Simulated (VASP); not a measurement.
# InAs (F-43m) in VASP: notebook

Runs on InAs. Level: PBE. Tasks: single point.

All numbers are computed with VASP 6.6.1; they aren't measurements. Logs are shortened: lines on timing, memory, paths and dates and some standing lists are left out, and cuts for length are marked.

## Step 1: The cell of the first run

Symmetry: F-43m, No. 216, cubic system. The conventional cell has a = 6.058 Å, b = 6.058 Å, c = 6.058 Å, α = 90.00°, β = 90.00°, γ = 90.00°. In (site symmetry -43m) has 4 As at 2.62 Å within 3.5 Å. As (site symmetry -43m) has 4 In at 2.62 Å within 3.5 Å.

## Step 2: Single point, PBE

The input, INCAR:

```
SYSTEM = InAs
ALGO = Normal ; EDIFF = 1E-6
ENCUT = 500 ; GGA = PE
GGA_COMPAT = .False. ; ISIF = 2
ISMEAR = 0 ; LASPH = .True.
LCHARG = .True. ; LELF = .True.
LREAL = .False. ; LVHAR = .True.
LWAVE = .False. ; NBANDS = 16
NELM = 120 ; PREC = Accurate
SIGMA = 0.1
```

The input, KPOINTS:

```
k-points
0
Gamma
  6 6 6
  0 0 0
```

The input, POSCAR:

```
InAs
1.0
    0.0000000000      3.0290000000      3.0290000000
    3.0290000000      0.0000000000      3.0290000000
    3.0290000000      3.0290000000      0.0000000000
In As
1 1
Direct
    0.0000000000      0.0000000000      0.0000000000
    0.2500000000      0.2500000000      0.2500000000
```

Potentials or basis: VASP PAW PBE potentials, release 64 (In_d, As).

Run with:

```console
> cat potpaw_PBE.64/In_d/POTCAR potpaw_PBE.64/As/POTCAR > POTCAR
> mpirun -np 1 vasp_std > vasp.out
```

OUTCAR:

```text
SYSTEM = InAs
   EDIFF = 1E-6
   ENCUT = 500
   GGA = PE
   ISIF = 2
   ISMEAR = 0
   LASPH = .True.
   LREAL = .False.
   NELM = 120
   PREC = Accurate

 ion  position               nearest neighbor table
   1  0.000  0.000  0.000-   2 2.62   2 2.62   2 2.62   2 2.62
   2  0.250  0.250  0.250-   1 2.62   1 2.62   1 2.62   1 2.62

  LATTYP: Found a face centered cubic cell.
 ALAT       =     6.0580000000

  Lattice vectors:

 A1 = (   0.0000000000,   3.0290000000,   3.0290000000)
 A2 = (   3.0290000000,   0.0000000000,   3.0290000000)
 A3 = (   3.0290000000,   3.0290000000,   0.0000000000)

Analysis of symmetry for initial positions (statically):
=====================================================================
 Subroutine PRICEL returns:
 Original cell was already a primitive cell.

 Routine SETGRP: Setting up the symmetry group for a
 face centered cubic supercell.

 Subroutine GETGRP returns: Found 24 space group operations
 (whereof 24 operations were pure point group operations)
 out of a pool of 48 trial point group operations.

The static configuration has the point symmetry T_d .

Analysis of symmetry for dynamics (positions and initial velocities):
=====================================================================
 Subroutine PRICEL returns:
 Original cell was already a primitive cell.

 Routine SETGRP: Setting up the symmetry group for a
 face centered cubic supercell.

 Subroutine GETGRP returns: Found 24 space group operations
 (whereof 24 operations were pure point group operations)
 out of a pool of 48 trial point group operations.

The dynamic configuration has the point symmetry T_d .

 Subroutine INISYM returns: Found 24 space group operations
 (whereof 24 operations are pure point group operations),
 and found     1 'primitive' translations

----------------------------------------------------------------------------------------

                                     Primitive cell

  volume of cell :      55.5812

  direct lattice vectors                    reciprocal lattice vectors
     0.000000000  3.029000000  3.029000000    -0.165070981  0.165070981  0.165070981
     3.029000000  0.000000000  3.029000000     0.165070981 -0.165070981  0.165070981
     3.029000000  3.029000000  0.000000000     0.165070981  0.165070981 -0.165070981

  length of vectors
     4.283652880  4.283652880  4.283652880     0.285911325  0.285911325  0.285911325

  position of ions in fractional coordinates (direct lattice)
     0.000000000  0.000000000  0.000000000
     0.250000000  0.250000000  0.250000000

  ion indices of the primitive-cell ions
   primitive index   ion index
                 1           1
                 2           2

----------------------------------------------------------------------------------------

 KPOINTS: k-points

Automatic generation of k-mesh.
 Grid dimensions read from file:
 generate k-points for:    6    6    6

 Generating k-lattice:

  Cartesian coordinates                     Fractional coordinates (reciprocal lattice)
    -0.027511830  0.027511830  0.027511830     0.166666667  0.000000000  0.000000000
     0.027511830 -0.027511830  0.027511830     0.000000000  0.166666667  0.000000000
     0.027511830  0.027511830 -0.027511830     0.000000000  0.000000000  0.166666667

  Length of vectors
     0.047651888  0.047651888  0.047651888

  Shift w.r.t. Gamma in fractional coordinates (k-lattice)
     0.000000000  0.000000000  0.000000000

 Subroutine IBZKPT returns following result:
 ===========================================

 Found     16 irreducible k-points:

 Following reciprocal coordinates:
            Coordinates               Weight
  0.000000  0.000000  0.000000      1.000000
  0.166667  0.000000  0.000000      8.000000
  0.333333  0.000000  0.000000      8.000000
  0.500000  0.000000  0.000000      4.000000
  0.166667  0.166667  0.000000      6.000000
  0.333333  0.166667  0.000000     24.000000
[... 8 lines left out ...]
 -0.333333  0.333333  0.166667     24.000000
 -0.333333  0.500000  0.166667     12.000000
   k-points           NKPTS =     16   k-points in BZ     NKDIM =     16   number of bands    NBANDS=     16
   number of dos      NEDOS =    301   number of ions     NIONS =      2
   total plane-waves  NPLWV =  32768
   dimension x,y,z NGX =    32 NGY =   32 NGZ =   32
   dimension x,y,z NGXF=    64 NGYF=   64 NGZF=   64
   ions per type =               1   1
   NGX,Y,Z   is equivalent  to a cutoff of  12.42, 12.42, 12.42 a.u.
   NGXF,Y,Z  is equivalent  to a cutoff of  24.84, 24.84, 24.84 a.u.
 SYSTEM =  InAs
   PREC   = accura    normal or accurate (medium, high low for compatibility)
   ISTART =      0    job   : 0-new  1-cont  2-samecut
   ICHARG =      2    charge: 1-file 2-atom 10-const
   ISPIN  =      1    spin polarized calculation?
   LNONCOLLINEAR =      F non collinear calculations
   LSORBIT =      F    spin-orbit coupling
   LASPH  =      T    aspherical Exc in radial PAW
   ENCUT  =  500.0 eV  36.75 Ry    6.06 a.u.   7.81  7.81  7.81*2*pi/ulx,y,z
   NELM   =    120;   NELMIN=  2; NELMDL= -5     # of ELM steps
   EDIFF  = 0.1E-05   stopping-criterion for ELM
   LREAL  =      F    real-space projection
   EDIFFG = 0.1E-04   stopping-criterion for IOM
   NSW    =      0    number of steps for IOM
   IBRION =     -1    ionic relax: 0-MD 1-quasi-New 2-CG
   NFREE  =      0    steps in history (QN), initial steepest desc. (CG)
   ISIF   =      2    stress and relaxation
   ISYM   =      2    0-nonsym 1-usesym 2-fastsym
   POTIM  = 0.5000    time-step for ionic-motion
   TEBEG  =    0.0;   TEEND  =   0.0 temperature during run
   PSTRESS=    0.0 pullay stress
   NELECT =      18.0000    total number of electrons
   NUPDOWN=      -1.0000    fix difference up-down
   EMIN   =  10.00;   EMAX   =-10.00  energy-range for DOS
   EFERMI =   0.00;   METHOD = LEGACY
   ISMEAR =     0;   SIGMA  =   0.10  broadening in eV -4-tet -1-fermi 0-gaus
   EFERMI_NEDOS =   21; number of points for ismear=-14 and -15
   IALGO  =     38    algorithm
   IMIX   =      4    mixing-type and parameters
     AMIX     =   0.40;   BMIX     =  1.00
     AMIX_MAG =   1.60;   BMIX_MAG =  1.00
  volume/ion in A,a.u.               =      27.79       187.54
  Fermi-wavevector in a.u.,A,eV,Ry     =   1.124233  2.124493 17.196406  1.263900
  Thomas-Fermi vector in A             =   2.260904
   LORBIT       =      0    0 simple, 1 ext, 2 COOP (PROOUT), +10 PAW based schemes
   GGA     = PE    functional components
   LHFCALC =     F    Hartree Fock is set to
   AEXX    =    0.0000 exact exchange contribution
   IVDW    =     0    specifies the selected vdW correction
   LEPSILON=     F    determine dielectric tensor
   LRPA    =     F    only Hartree local field effects (RPA)
 non-spin polarized calculation
 Gauss-broadening in eV      SIGMA  =   0.10
  energy-cutoff  :      500.00
  volume of cell :       55.58
 maximum number of plane-waves:      1420
   NGX = 15   NGY = 15   NGZ = 15

 number of electron      17.9999990 magnetization

 Free energy of the ion-electron system (eV)
  ---------------------------------------------------
  ext. energy  EPLUGINS =         0.00000000
  ---------------------------------------------------
  free energy    TOTEN  =        -7.66170773 eV

  energy without entropy =       -7.66099319  energy(sigma->0) =       -7.66135046

 E-fermi :   4.4895     XC(G=0):  -9.0664

 val. band max:        4.4589967087   @ k =   0.0000   0.0000   0.0000
 cond. band min:       5.4011869768   @ k =   0.5000   0.0000   0.0000
 fundamental gap:      0.9421902680
 Fermi energy:         4.4894638335

 k-point     1 :       0.0000    0.0000    0.0000
  band No.  band energies     occupation
      1      -9.9281      2.00000
      2      -9.9281      2.00000
      3      -9.9281      2.00000
      4      -9.8049      2.00000
      5      -9.8049      2.00000
      6      -7.3670      2.00000
[... 8 lines left out ...]
     15      14.1223      0.00000
     16      14.1223      0.00000

 k-point     2 :       0.1667    0.0000    0.0000
  band No.  band energies     occupation
      1      -9.9608      2.00000
      2      -9.9185      2.00000
      3      -9.9185      2.00000
      4      -9.8048      2.00000
      5      -9.8048      2.00000
      6      -7.0875      2.00000
[... 8 lines left out ...]
     15      13.0467      0.00000
     16      13.0467      0.00000

 k-point     3 :       0.3333    0.0000    0.0000
  band No.  band energies     occupation
      1     -10.0205      2.00000
      2      -9.9028      2.00000
      3      -9.9028      2.00000
      4      -9.8011      2.00000
      5      -9.8011      2.00000
      6      -6.3926      2.00000
[... 8 lines left out ...]
     15      13.5221      0.00000
     16      13.5221      0.00000

 k-point     4 :       0.5000    0.0000    0.0000
  band No.  band energies     occupation
      1     -10.0481      2.00000
      2      -9.8972      2.00000
      3      -9.8972      2.00000
      4      -9.7968      2.00000
      5      -9.7968      2.00000
      6      -5.9134      2.00000
[... 8 lines left out ...]
     15      15.1884      0.00000
     16      15.1884      0.00000

 k-point     5 :       0.1667    0.1667    0.0000
  band No.  band energies     occupation
      1      -9.9806      2.00000
      2      -9.9087      2.00000
      3      -9.9087      2.00000
      4      -9.8127      2.00000
      5      -9.7992      2.00000
      6      -6.9954      2.00000
[... 8 lines left out ...]
     15      13.8765      0.00000
     16      14.4183      0.00000

 k-point     6 :       0.3333    0.1667    0.0000
  band No.  band energies     occupation
      1     -10.0280      2.00000
      2      -9.8948      2.00000
      3      -9.8909      2.00000
      4      -9.8165      2.00000
      5      -9.7946      2.00000
      6      -6.4315      2.00000
[... 8 lines left out ...]
     15      14.5139      0.00000
     16      14.5729      0.00000

 k-point     7 :       0.5000    0.1667    0.0000
  band No.  band energies     occupation
      1     -10.0571      2.00000
      2      -9.8904      2.00000
      3      -9.8838      2.00000
      4      -9.8089      2.00000
      5      -9.7947      2.00000
      6      -5.8077      2.00000
[... 8 lines left out ...]
     15      14.8639      0.00000
     16      15.2973      0.00000

 k-point     8 :      -0.3333    0.1667    0.0000
  band No.  band energies     occupation
      1     -10.0460      2.00000
      2      -9.8926      2.00000
      3      -9.8900      2.00000
      4      -9.8040      2.00000
      5      -9.8010      2.00000
      6      -5.9769      2.00000
[... 8 lines left out ...]
     15      13.8393      0.00000
     16      15.1565      0.00000

 k-point     9 :      -0.1667    0.1667    0.0000
  band No.  band energies     occupation
      1     -10.0021      2.00000
      2      -9.9075      2.00000
      3      -9.9021      2.00000
      4      -9.8090      2.00000
      5      -9.8005      2.00000
      6      -6.6639      2.00000
[... 8 lines left out ...]
     15      13.6030      0.00000
     16      14.5163      0.00000

 k-point    10 :       0.3333    0.3333    0.0000
  band No.  band energies     occupation
      1     -10.0681      2.00000
      2      -9.8688      2.00000
      3      -9.8688      2.00000
      4      -9.8319      2.00000
      5      -9.7880      2.00000
      6      -6.0618      2.00000
[... 8 lines left out ...]
     15      15.2362      0.00000
     16      16.7822      0.00000

 k-point    11 :       0.5000    0.3333    0.0000
  band No.  band energies     occupation
      1     -10.0875      2.00000
      2      -9.8656      2.00000
      3      -9.8589      2.00000
      4      -9.8306      2.00000
      5      -9.7878      2.00000
      6      -5.5454      2.00000
[... 8 lines left out ...]
     15      15.6682      0.00000
     16      16.3339      0.00000

 k-point    12 :      -0.3333    0.3333    0.0000
  band No.  band energies     occupation
      1     -10.0739      2.00000
      2      -9.8796      2.00000
      3      -9.8675      2.00000
      4      -9.8158      2.00000
      5      -9.7981      2.00000
      6      -5.4986      2.00000
[... 8 lines left out ...]
     15      13.6621      0.00000
     16      17.1572      0.00000

 k-point    13 :       0.5000    0.5000    0.0000
  band No.  band energies     occupation
      1     -10.1062      2.00000
      2      -9.8482      2.00000
      3      -9.8482      2.00000
      4      -9.8423      2.00000
      5      -9.7824      2.00000
      6      -5.3768      2.00000
[... 8 lines left out ...]
     15      15.9284      0.00000
     16      16.6455      0.00000

 k-point    14 :       0.5000    0.3333    0.1667
  band No.  band energies     occupation
      1     -10.0612      2.00000
      2      -9.8847      2.00000
      3      -9.8726      2.00000
      4      -9.8195      2.00000
      5      -9.7936      2.00000
      6      -5.8661      2.00000
[... 8 lines left out ...]
     15      15.0508      0.00000
     16      16.4000      0.00000

 k-point    15 :      -0.3333    0.3333    0.1667
  band No.  band energies     occupation
      1     -10.0733      2.00000
      2      -9.8842      2.00000
      3      -9.8645      2.00000
      4      -9.8155      2.00000
      5      -9.7973      2.00000
      6      -5.4981      2.00000
[... 8 lines left out ...]
     15      15.2855      0.00000
     16      16.2013      0.00000

 k-point    16 :      -0.3333    0.5000    0.1667
  band No.  band energies     occupation
      1     -10.0894      2.00000
      2      -9.8710      2.00000
      3      -9.8542      2.00000
      4      -9.8262      2.00000
      5      -9.7916      2.00000
      6      -5.3394      2.00000
[... 8 lines left out ...]
     15      16.0634      0.00000
     16      16.2846      0.00000

------------------------ aborting loop because EDIFF is reached ----------------------------------------

  FORCE on cell =-STRESS in cart. coord.  units (eV):
  Direction    XX          YY          ZZ          XY          YZ          ZX
  --------------------------------------------------------------------------------------
  -------------------------------------------------------------------------------------
  Total        1.2824753      1.2824753      1.2824753     -0.0000000      0.0000000     -0.0000000
  in kB       36.9684959     36.9684959     36.9684959     -0.0000000      0.0000000     -0.0000000
  external PRESSURE =      36.9684959 kB  Pullay stress =       0.0000000 kB

 VOLUME and BASIS-vectors are now :
 -----------------------------------------------------------------------------
  energy-cutoff  :      500.00
  volume of cell :       55.58
      direct lattice vectors                 reciprocal lattice vectors
     0.000000000  3.029000000  3.029000000    -0.165070981  0.165070981  0.165070981
     3.029000000  0.000000000  3.029000000     0.165070981 -0.165070981  0.165070981
     3.029000000  3.029000000  0.000000000     0.165070981  0.165070981 -0.165070981

 POSITION                                       TOTAL-FORCE (eV/Angst)
 -----------------------------------------------------------------------------------
      0.00000      0.00000      0.00000        -0.000000     -0.000000     -0.000000
      1.51450      1.51450      1.51450         0.000000      0.000000      0.000000
 -----------------------------------------------------------------------------------
    total drift:                               -0.000000     -0.000000     -0.000000

  FREE ENERGIE OF THE ION-ELECTRON SYSTEM (eV)
  ---------------------------------------------------
  free  energy   TOTEN  =        -7.6617077280 eV

  energy  without entropy=       -7.6609931868  energy(sigma->0) =       -7.66135046
```

Run time: 8.7 s. Hardware: 1 thread of Intel Xeon 8481C, shared host; peak memory 0.18 GiB.

What came out:

```
Free energy            : -7.6617 eV
Pressure               : 3.7 GPa
Band gap on the k mesh : zero (filled and empty bands touch)
```

Caveat: the cell stands under pressure; semilocal functionals underestimate gaps, and a narrow one can read as zero; spin-orbit coupling is left out, which moves the levels of the heavy elements.

## Step 3: Single point, PBE

This run uses another cell than the first one, of 29.60 Å³/atom.

The input, INCAR:

```
SYSTEM = InAs
PREC = Accurate
ENCUT = 500
EDIFF = 1E-6
ISMEAR = 0
SIGMA = 0.1
LREAL = .FALSE.
LASPH = .TRUE.
NELM = 120
ALGO = Normal
ISIF = 2
LWAVE = .FALSE.
LCHARG = .TRUE.
GGA = PE
LELF = .TRUE.
LVHAR = .TRUE.
NBANDS = 16
GGA_COMPAT = .FALSE.
```

The input, KPOINTS:

```
Automatic mesh
0
G
  12 12 12
  0 0 0
```

The input, POSCAR:

```
InAs
1.0
    0.0000000000      3.0932302981      3.0932302981
    3.0932302981      0.0000000000      3.0932302981
    3.0932302981      3.0932302981      0.0000000000
In As
1 1
Direct
    0.0000000000      0.0000000000      0.0000000000
    0.2500000000      0.2500000000      0.2500000000
```

Potentials or basis: VASP PAW PBE potentials, release 64 (In_d, As).

Run with:

```console
> cat potpaw_PBE.64/In_d/POTCAR potpaw_PBE.64/As/POTCAR > POTCAR
> mpirun -np 1 vasp_std > vasp.out
```

It took 36 s on 1 thread of Intel Xeon 8481C, shared host; peak memory 0.22 GiB.

Results (log left out):

```yaml
Free_energy: -7.7198 eV
Pressure: 0.0 GPa
Band_gap_on_the_k_mesh: zero (filled and empty bands touch)
```

Levels at points of the mesh, in eV from the Fermi level:
| k point | band 6 | band 7 | band 8 | band 9 | band 10 | band 11 | band 12 | band 13 |
| --- | --- | --- | --- | --- | --- | --- | --- | --- |
| (0.00, 0.00, 0.00) | -11.51 | -0.61 | -0.07 | -0.07 | -0.07 | 3.81 | 3.81 | 3.81 |
| (0.50, 0.00, 0.00) | -10.24 | -5.50 | -0.96 | -0.96 | 0.75 | 4.57 | 4.57 | 6.69 |
| (0.50, 0.50, 0.00) | -9.77 | -5.62 | -2.17 | -2.17 | 1.59 | 1.98 | 8.69 | 8.74 |

Caveat: semilocal functionals underestimate gaps, and a narrow one can read as zero; spin-orbit coupling is left out, which moves the levels of the heavy elements.

The gap in the log of VASP goes by the Fermi energy; the results here count the filled bands.